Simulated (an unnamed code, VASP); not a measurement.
## Ag in VASP and in the unnamed code

```
CELL_PARAMETERS angstrom
2.82892 0.00000 0.00000
0.00000 4.00070 0.00000
0.00000 0.00000 20.24340
ATOMIC_POSITIONS crystal
Ag 0.25000 0.25000 0.40006
Ag 0.75000 0.75000 0.46161
Ag 0.25000 0.25000 0.53839
Ag 0.75000 0.75000 0.59994
```

Alike in both runs: functional LDA; k mesh 12 × 8 × 1; occupations fermi-dirac, width 0.1 eV; no spin polarisation.

The unnamed code relaxed the structure, and its values are those at the end. VASP's run is a single point on that final structure, the one shown.

```csv
,VASP,unnamed code
version,VASP 6.6.1,unnamed code
potentials or method,"VASP PAW LDA potentials, release 64 (Ag)","PAW with the unnamed code's default frozen-core files, scalar-relativistic"
plane-wave cutoff (eV),520,420
valence electrons in the cell,44,76
```

VASP gave:

| Property | Result |
| --- | --- |
| rms of the force components (eV/Å) | 0.005 |

Task: Which values does the unnamed code return?

Result: rms of the force components (eV/Å): 0.000.

LDA's correlation is that of Perdew and Zunger in VASP and of Perdew and Wang (1992) in the unnamed code. VASP's potentials hold 44 valence electrons a cell and the unnamed code's 76, so a difference there can come from the potentials and not from the codes. The unnamed code's warnings: stress scf threshold loose.

Cost of the runs:

- unnamed code: 66 s of wall time on 1 thread of an Intel Xeon 6975P-C (Granite Rapids), started by `dft run input.yaml --threads 1 --pin off --max-ram 3584MiB --backend cpu --events-out ev --progress --plain --runs-dir out`.

Each run was timed once on a host shared with other jobs, which can slow it. The unnamed code's time covers its whole relaxation, of 4 steps. The unnamed code was a development build. These times show the scale of the cost.
